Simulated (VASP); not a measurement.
# NaCl (I4/mmm) in VASP: single point with r2SCAN

Aim: the single point of NaCl with r2SCAN.

Everything below comes from runs of VASP 6.6.1. Logs are shortened: lines on timing, memory, paths and dates and some standing lists are left out, and cuts for length are marked.

### 1 The cell of the first run

Symmetry: I4/mmm, No. 139, tetragonal system. The conventional cell has a = 4.033 Å, b = 4.033 Å, c = 5.686 Å, α = 90.00°, β = 90.00°, γ = 90.00°. Na (site symmetry 4/mmm) has 6 Cl at 2.84 to 2.85 Å within 3.7 Å. Cl (site symmetry 4/mmm) has 6 Na at 2.84 to 2.85 Å within 3.7 Å.

### 2 Single point, r2SCAN

POSCAR reads:

```
NaCl
1.0
    4.0331831079      0.0000000000      0.0000000000
    0.0000000000      4.0331831079      0.0000000000
    0.0000000000      0.0000000000      5.6861582709
Na Cl
2 2
Direct
    0.0000000000      0.0000000000      0.0000000000
    0.5000000000      0.5000000000      0.5000000000
    0.5000000000      0.5000000000      0.0000000000
    0.0000000000      0.0000000000      0.5000000000
```

INCAR.step1 reads:

```
SYSTEM = NaCl
PREC     = Accurate       ! precision mode
ENCUT    = 550            ! plane-wave cutoff, eV
ISMEAR   = 0              ! smearing method
SIGMA    = 0.02           ! smearing width, eV
LREAL    = .FALSE.        ! projectors in reciprocal space
LASPH    = .TRUE.         ! aspherical terms in the spheres
NELM     = 120            ! most SCF steps
NBANDS   = 22             ! bands
GGA      = PE             ! functional
ALGO     = Normal         ! electronic algorithm
EDIFF    = 1E-5           ! SCF threshold, eV
LWAVE    = .TRUE.         ! write WAVECAR
LCHARG   = .FALSE.        ! write CHGCAR
GGA_COMPAT= .FALSE.
```

INCAR.step2 reads:

```
SYSTEM = NaCl
PREC     = Accurate       ! precision mode
ENCUT    = 550            ! plane-wave cutoff, eV
EDIFF    = 1E-6           ! SCF threshold, eV
ISMEAR   = 0              ! smearing method
SIGMA    = 0.02           ! smearing width, eV
LREAL    = .FALSE.        ! projectors in reciprocal space
LASPH    = .TRUE.         ! aspherical terms in the spheres
NELM     = 120            ! most SCF steps
ALGO     = Normal         ! electronic algorithm
ISIF     = 2              ! what is computed and relaxed
LWAVE    = .FALSE.        ! write WAVECAR
LCHARG   = .FALSE.        ! write CHGCAR
METAGGA  = R2SCAN         ! meta-GGA
LMIXTAU  = .TRUE.       
NBANDS   = 22             ! bands
ISTART   = 1            
GGA_COMPAT= .FALSE.
```

KPOINTS reads:

```
Automatic mesh
0
G
  6 6 4
  0 0 0
```

Potentials or basis: VASP PAW PBE potentials, release 64 (Na_pv, Cl).

Run with:

```sh
$ cat potpaw_PBE.64/Na_pv/POTCAR potpaw_PBE.64/Cl/POTCAR > POTCAR
$ cp INCAR.step1 INCAR
$ mpirun -np 1 vasp_std > vasp.out
$ cp INCAR.step2 INCAR
$ mpirun -np 1 vasp_std > vasp.out
```

OUTCAR:

```text
SYSTEM = NaCl
   PREC = Accurate
   ENCUT = 550
   EDIFF = 1E-6
   ISMEAR = 0
   LREAL = .FALSE.
   LASPH = .TRUE.
   NELM = 120
   ISIF = 2
   METAGGA = R2SCAN
   ISTART = 1

 ion  position               nearest neighbor table
   1  0.000  0.000  0.000-
   2  0.500  0.500  0.500-
   3  0.500  0.500  0.000-
   4  0.000  0.000  0.500-

  LATTYP: Found a simple tetragonal cell.
 ALAT       =     4.0331831079
 C/A-ratio  =     1.4098438178

  Lattice vectors:

 A1 = (   4.0331831079,   0.0000000000,   0.0000000000)
 A2 = (   0.0000000000,   4.0331831079,   0.0000000000)
 A3 = (   0.0000000000,   0.0000000000,   5.6861582709)

Analysis of symmetry for initial positions (statically):
=====================================================================
 Subroutine PRICEL returns following result:

  LATTYP: Found a body centered tetragonal cell.
 ALAT       =     4.0331831079
 C/A-ratio  =     1.4098438178

  Lattice vectors:

 A1 = (  -2.0165915540,  -2.0165915540,  -2.8430791354)
 A2 = (   2.0165915540,   2.0165915540,  -2.8430791355)
 A3 = (   2.0165915540,  -2.0165915540,   2.8430791354)

   2 primitive cells build up your supercell.

 Routine SETGRP: Setting up the symmetry group for a
 simple tetragonal supercell.

 Subroutine GETGRP returns: Found 16 space group operations
 (whereof 16 operations were pure point group operations)
 out of a pool of 16 trial point group operations.

The static configuration has the point symmetry D_4h.

Analysis of symmetry for dynamics (positions and initial velocities):
=====================================================================
 Subroutine PRICEL returns following result:

  LATTYP: Found a body centered tetragonal cell.
 ALAT       =     4.0331831079
 C/A-ratio  =     1.4098438178

  Lattice vectors:

 A1 = (  -2.0165915540,  -2.0165915540,  -2.8430791354)
 A2 = (   2.0165915540,   2.0165915540,  -2.8430791355)
 A3 = (   2.0165915540,  -2.0165915540,   2.8430791354)

   2 primitive cells build up your supercell.

 Routine SETGRP: Setting up the symmetry group for a
 simple tetragonal supercell.

 Subroutine GETGRP returns: Found 16 space group operations
 (whereof 16 operations were pure point group operations)
 out of a pool of 16 trial point group operations.

The dynamic configuration has the point symmetry D_4h.

 Subroutine INISYM returns: Found 16 space group operations
 (whereof 16 operations are pure point group operations),
 and found     2 'primitive' translations

----------------------------------------------------------------------------------------

                                     Primitive cell

  volume of cell :      46.2471

  direct lattice vectors                    reciprocal lattice vectors
    -2.016591554 -2.016591554 -2.843079135    -0.000000000 -0.247943119 -0.175865664
     2.016591554  2.016591554 -2.843079135     0.247943119  0.000000000 -0.175865664
     2.016591554 -2.016591554  2.843079135     0.247943119 -0.247943119  0.000000000

  length of vectors
     4.026956911  4.026956911  4.026956911     0.303981121  0.303981121  0.350644522

  position of ions in fractional coordinates (direct lattice)
     0.000000000  0.000000000  0.000000000
     0.500000000  0.500000000  0.000000000

  ion indices of the primitive-cell ions
   primitive index   ion index
                 1           1
                 2           4

----------------------------------------------------------------------------------------

 KPOINTS: Automatic mesh

Automatic generation of k-mesh.
 Grid dimensions read from file:
 generate k-points for:    6    6    4

 Generating k-lattice:

  Cartesian coordinates                     Fractional coordinates (reciprocal lattice)
     0.041323853  0.000000000  0.000000000     0.166666667  0.000000000  0.000000000
     0.000000000  0.041323853  0.000000000     0.000000000  0.166666667  0.000000000
     0.000000000  0.000000000  0.043966416     0.000000000  0.000000000  0.250000000

  Length of vectors
     0.041323853  0.041323853  0.043966416

  Shift w.r.t. Gamma in fractional coordinates (k-lattice)
     0.000000000  0.000000000  0.000000000

 Subroutine IBZKPT returns following result:
 ===========================================

 Found     30 irreducible k-points:

 Following reciprocal coordinates:
            Coordinates               Weight
  0.000000  0.000000  0.000000      1.000000
  0.166667  0.000000  0.000000      4.000000
  0.333333  0.000000  0.000000      4.000000
  0.500000  0.000000  0.000000      2.000000
  0.166667  0.166667  0.000000      4.000000
  0.333333  0.166667  0.000000      8.000000
[... 16 lines left out ...]
  0.333333  0.000000  0.500000      4.000000
  0.500000  0.000000  0.500000      2.000000
 [... further k-points ...]
   k-points           NKPTS =     30   k-points in BZ     NKDIM =     30   number of bands    NBANDS=     22
   number of dos      NEDOS =    301   number of ions     NIONS =      4
   total plane-waves  NPLWV =  49152
   dimension x,y,z NGX =    32 NGY =   32 NGZ =   48
   dimension x,y,z NGXF=    64 NGYF=   64 NGZF=   96
   ions per type =               2   2
   NGX,Y,Z   is equivalent  to a cutoff of  13.19, 13.19, 14.03 a.u.
   NGXF,Y,Z  is equivalent  to a cutoff of  26.38, 26.38, 28.07 a.u.
 SYSTEM =  NaCl
   PREC   = accura    normal or accurate (medium, high low for compatibility)
   ISTART =      1    job   : 0-new  1-cont  2-samecut
   ICHARG =      0    charge: 1-file 2-atom 10-const
   ISPIN  =      1    spin polarized calculation?
   LNONCOLLINEAR =      F non collinear calculations
   LSORBIT =      F    spin-orbit coupling
   LASPH  =      T    aspherical Exc in radial PAW
   ENCUT  =  550.0 eV  40.42 Ry    6.36 a.u.   7.71  7.71 10.87*2*pi/ulx,y,z
   NELM   =    120;   NELMIN=  2; NELMDL=  0     # of ELM steps
   EDIFF  = 0.1E-05   stopping-criterion for ELM
   LREAL  =      F    real-space projection
   EDIFFG = 0.1E-04   stopping-criterion for IOM
   NSW    =      0    number of steps for IOM
   IBRION =     -1    ionic relax: 0-MD 1-quasi-New 2-CG
   NFREE  =      0    steps in history (QN), initial steepest desc. (CG)
   ISIF   =      2    stress and relaxation
   ISYM   =      2    0-nonsym 1-usesym 2-fastsym
   POTIM  = 0.5000    time-step for ionic-motion
   TEBEG  =    0.0;   TEEND  =   0.0 temperature during run
   PSTRESS=    0.0 pullay stress
   NELECT =      28.0000    total number of electrons
   NUPDOWN=      -1.0000    fix difference up-down
   EMIN   =  10.00;   EMAX   =-10.00  energy-range for DOS
   EFERMI =   0.00;   METHOD = LEGACY
   ISMEAR =     0;   SIGMA  =   0.02  broadening in eV -4-tet -1-fermi 0-gaus
   EFERMI_NEDOS =   21; number of points for ismear=-14 and -15
   IALGO  =     38    algorithm
   IMIX   =      4    mixing-type and parameters
     AMIX     =   0.40;   BMIX     =  1.00
     AMIX_MAG =   1.60;   BMIX_MAG =  1.00
  volume/ion in A,a.u.               =      23.12       156.05
  Fermi-wavevector in a.u.,A,eV,Ry     =   1.099232  2.077247 16.440059  1.208310
  Thomas-Fermi vector in A             =   2.235623
   LORBIT       =      0    0 simple, 1 ext, 2 COOP (PROOUT), +10 PAW based schemes
   METAGGA = R2SCAN    functional components
   LHFCALC =     F    Hartree Fock is set to
   AEXX    =    0.0000 exact exchange contribution
   IVDW    =     0    specifies the selected vdW correction
   LEPSILON=     F    determine dielectric tensor
   LRPA    =     F    only Hartree local field effects (RPA)
 non-spin polarized calculation
 Gauss-broadening in eV      SIGMA  =   0.02
  energy-cutoff  :      550.00
  volume of cell :       92.49
 maximum number of plane-waves:      2728
 NGX is ok and might be reduce to    32

 number of electron      27.9999979 magnetization

 Free energy of the ion-electron system (eV)
  ---------------------------------------------------
  ext. energy  EPLUGINS =         0.00000000
  ---------------------------------------------------
  free energy    TOTEN  =       -27.55782135 eV

  energy without entropy =      -27.55782135  energy(sigma->0) =      -27.55782135

 E-fermi :  -1.1724     XC(G=0):  -8.5017

 val. band max:       -1.3354467993   @ k =   0.0000   0.0000   0.0000
 cond. band min:       4.4609480768   @ k =   0.0000   0.0000   0.0000
 fundamental gap:      5.7963948761
 Fermi energy:        -1.1723793599

 k-point     1 :       0.0000    0.0000    0.0000
  band No.  band energies     occupation
      1     -22.9305      2.00000
      2     -22.9219      2.00000
      3     -22.9219      2.00000
      4     -22.9151      2.00000
      5     -22.9151      2.00000
      6     -22.9141      2.00000
[... 14 lines left out ...]
     21      10.6609      0.00000
     22      12.5866      0.00000

 k-point     2 :       0.1667    0.0000    0.0000
  band No.  band energies     occupation
      1     -22.9292      2.00000
      2     -22.9247      2.00000
      3     -22.9210      2.00000
      4     -22.9190      2.00000
      5     -22.9152      2.00000
      6     -22.9150      2.00000
[... 14 lines left out ...]
     21      10.6642      0.00000
     22      12.0650      0.00000

 k-point     3 :       0.3333    0.0000    0.0000
  band No.  band energies     occupation
      1     -22.9302      2.00000
      2     -22.9269      2.00000
      3     -22.9258      2.00000
      4     -22.9190      2.00000
      5     -22.9176      2.00000
      6     -22.9156      2.00000
[... 14 lines left out ...]
     21      11.3454      0.00000
     22      11.4037      0.00000
[... 476 lines left out ...]
 k-point    23 :       0.3333    0.0000    0.5000
  band No.  band energies     occupation
      1     -22.9357      2.00000
      2     -22.9357      2.00000
      3     -22.9173      2.00000
      4     -22.9173      2.00000
      5     -22.9164      2.00000
      6     -22.9164      2.00000
[... 14 lines left out ...]
     21      10.6105      0.00000
     22      10.6105      0.00000

 k-point    24 :       0.5000    0.0000    0.5000
  band No.  band energies     occupation
      1     -22.9392      2.00000
      2     -22.9392      2.00000
      3     -22.9169      2.00000
      4     -22.9169      2.00000
      5     -22.9160      2.00000
      6     -22.9160      2.00000
[... 14 lines left out ...]
     21      10.3748      0.00000
     22      10.3748      0.00000

 [... further k-points ...]

------------------------ aborting loop because EDIFF is reached ----------------------------------------

  FORCE on cell =-STRESS in cart. coord.  units (eV):
  Direction    XX          YY          ZZ          XY          YZ          ZX
  --------------------------------------------------------------------------------------
  -------------------------------------------------------------------------------------
  Total       -0.8142302     -0.8142302     -0.6974868      0.0000000      0.0000000      0.0000000
  in kB      -14.1040216    -14.1040216    -12.0818027      0.0000000      0.0000000      0.0000000
  external PRESSURE =     -13.4299487 kB  Pullay stress =       0.0000000 kB

 VOLUME and BASIS-vectors are now :
 -----------------------------------------------------------------------------
  energy-cutoff  :      550.00
  volume of cell :       92.49
      direct lattice vectors                 reciprocal lattice vectors
     4.033183108  0.000000000  0.000000000     0.247943119  0.000000000  0.000000000
     0.000000000  4.033183108  0.000000000     0.000000000  0.247943119  0.000000000
     0.000000000  0.000000000  5.686158271     0.000000000  0.000000000  0.175865664

 POSITION                                       TOTAL-FORCE (eV/Angst)
 -----------------------------------------------------------------------------------
      0.00000      0.00000      0.00000        -0.000000     -0.000000     -0.000000
      2.01659      2.01659      2.84308        -0.000000     -0.000000      0.000000
      2.01659      2.01659      0.00000         0.000000      0.000000      0.000000
      0.00000      0.00000      2.84308        -0.000000     -0.000000     -0.000000
 -----------------------------------------------------------------------------------
    total drift:                                0.000000     -0.000000     -0.000000

  FREE ENERGIE OF THE ION-ELECTRON SYSTEM (eV)
  ---------------------------------------------------
  free  energy   TOTEN  =       -27.5578213451 eV

  energy  without entropy=      -27.5578213451  energy(sigma->0) =      -27.55782135
```

Run time: 3.6 min. Hardware: 1 thread of Intel Xeon (Emerald Rapids), shared host; peak memory 0.24 GiB.

Results:

| Item | Value |
| --- | --- |
| Free energy | -27.5578 eV |
| Pressure | -1.3 GPa |
| Band gap on the k mesh | 5.80 eV |

Stress tensor (GPa, compression positive):
```
-1.41  0.00  0.00
 0.00 -1.41  0.00
 0.00  0.00 -1.21
```

Caveat: the PAW data sets were made with another functional, which shifts forces and pressure a little.
